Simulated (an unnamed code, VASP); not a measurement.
SrIr2: VASP beside the unnamed code

File INCAR:

```
  PREC = Accurate
  ENCUT = 500
  EDIFF = 1E-6
  ISMEAR = 0
  SIGMA = 0.1
  LREAL = False
  LASPH = True
  NELM = 120
  ALGO = Normal
  ISIF = 2
  LWAVE = False
  LCHARG = False
  GGA = PS
  NBANDS = 37
  GGA_COMPAT = False
```

KPOINTS

```
Automatic mesh
0
Gamma
  4 4 4
```

The input POSCAR:

```
SrIr2
1.0
    0.0000000000      3.8500000000      3.8500000000
    3.8500000000      0.0000000000      3.8500000000
    3.8500000000      3.8500000000      0.0000000000
Sr Ir
2 4
Direct
    0.0000000000      0.0000000000      0.0000000000
    0.2500000000      0.2500000000      0.2500000000
    0.6250000000      0.6250000000      0.6250000000
    0.1250000000      0.6250000000      0.6250000000
    0.6250000000      0.6250000000      0.1250000000
    0.6250000000      0.1250000000      0.6250000000
```

Input for the unnamed code:

```yaml
crystal:
  lattice:
    - [0.0, 3.85, 3.85]
    - [3.85, 0.0, 3.85]
    - [3.85, 3.85, 0.0]
  atoms:
    - { symbol: Sr, position: [0.0, 0.0, 0.0] }
    - { symbol: Sr, position: [0.25, 0.25, 0.25] }
    - { symbol: Ir, position: [0.625, 0.625, 0.625] }
    - { symbol: Ir, position: [0.125, 0.625, 0.625] }
    - { symbol: Ir, position: [0.625, 0.625, 0.125] }
    - { symbol: Ir, position: [0.625, 0.125, 0.625] }
basis:
  ecutwfc: 420
kpoints:
  mp_grid: { grid: [4, 4, 4] }
hamiltonian:
  xc: pbesol
scf:
  occupations: { method: gaussian, width: 0.1 }
output:
  forces: true
  stress: true
  eigenvalues: true
```

Alike in both runs: task single point; functional PBEsol; k mesh 4 × 4 × 4; occupations gaussian, width 0.1 eV; no spin polarisation.

|  | VASP | unnamed code |
| --- | --- | --- |
| version | VASP 6.6.1 | unnamed code |
| potentials or method | VASP PAW PBE potentials, release 64 (Sr_sv, Ir) | scalar-relativistic, plane waves, PAW |
| plane-wave cutoff (eV) | 500 | 420 |
| valence electrons in the cell | 56 | 88 |

|  | VASP | unnamed code | unnamed code less VASP |
| --- | --- | --- | --- |
| gap on the k mesh at the Fermi level (eV) | none | none | - |
| pressure (GPa) | -3.2 | -3.7 | -0.47 |

VASP's potentials were made for PBE, not for PBEsol. A gap of «none» marks a metal or a gap that the smearing closes. With one functional, cell and mesh, what is left measures potentials, basis and numerics. VASP's potentials hold 56 valence electrons a cell and the unnamed code's 88, so a difference there can come from the potentials and not from the codes.

Neither program's run includes spin-orbit coupling.

How long it took:

|  | VASP | unnamed code |
| --- | --- | --- |
| wall time | not given | 2.2 s |
| run on | 1 core | 2 threads |
| processor | Intel Xeon 8481C | AMD EPYC 7R43 (Zen 3) |
| launch command | `mpirun -np 1 vasp_std > vasp.out` | `dft run input.yaml --threads 2 --pin off --max-ram 5120MiB --backend cpu --events-out ev --progress --plain --runs-dir out` |

Each time is that of a single run on a host shared with other jobs, which can slow it. A time includes anything else that the run computed. The unnamed code was a development build. These times show the scale of the cost.
